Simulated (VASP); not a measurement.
The system is HfO2.

```xyz
3
Lattice="0.0000 2.5575 2.5575 2.5575 0.0000 2.5575 2.5575 2.5575 0.0000" Properties=species:S:1:pos:R:3 pbc="T T T"
Hf    0.0000    0.0000    0.0000
O     1.2788    1.2788    1.2788
O     3.8363    3.8363    3.8363
```

| Quantity | Value |
| --- | --- |
| Program | VASP 6.6.1 |
| Task | relaxation of cell and atoms |
| Functional | PBE |
| Dispersion | D3(BJ) |
| Potentials or basis | VASP PAW PBE potentials, release 64 (Hf_pv, O) |
| Cutoff | 600 eV |
| k mesh | 6 × 6 × 6 |
| Occupations | gaussian, width 0.01 eV |
| Spin | no spin polarisation |

At the start: pressure -9.8 GPa; volume 11.15 Å³/atom.

Task: Where does the relaxation end?

Result: Over 4 steps the energy falls by 14.1 meV/atom and the volume is 10.70 Å³/atom (-4.0 %); space group Fm-3m (No. 225, to 0.1 Å) before and after.

The path:
```tsv
step	energy change (eV)	largest force (eV/Å)	pressure (GPa)	volume (Å³)
1	0.0000	0.0000	-9.76	33.46
2	0.0529	0.0000	17.48	30.27
3	-0.0424	0.0000	-0.14	32.13
4	-0.0424	0.0000	0.05	32.11
```

Final structure:
```cif
data_structure
_symmetry_space_group_name_H-M 'P 1'
_symmetry_Int_Tables_number 1
_cell_length_a 3.5676
_cell_length_b 3.5676
_cell_length_c 3.5676
_cell_angle_alpha 60.000
_cell_angle_beta 60.000
_cell_angle_gamma 60.000
_cell_volume 32.11
loop_
_atom_site_label
_atom_site_type_symbol
_atom_site_fract_x
_atom_site_fract_y
_atom_site_fract_z
_atom_site_occupancy
Hf1 Hf 0.00000 0.00000 0.00000 1
O1 O 0.25000 0.25000 0.25000 1
O2 O 0.75000 0.75000 0.75000 1
```

Time and hardware: the PBE+D3(BJ) cell relaxation behind this (3 atoms in its input) took 30 s of wall time on one MPI rank of Intel Xeon 8481C. The command was `mpirun -np 1 vasp_std > vasp.out`. The host was shared with other jobs, which can slow a run.
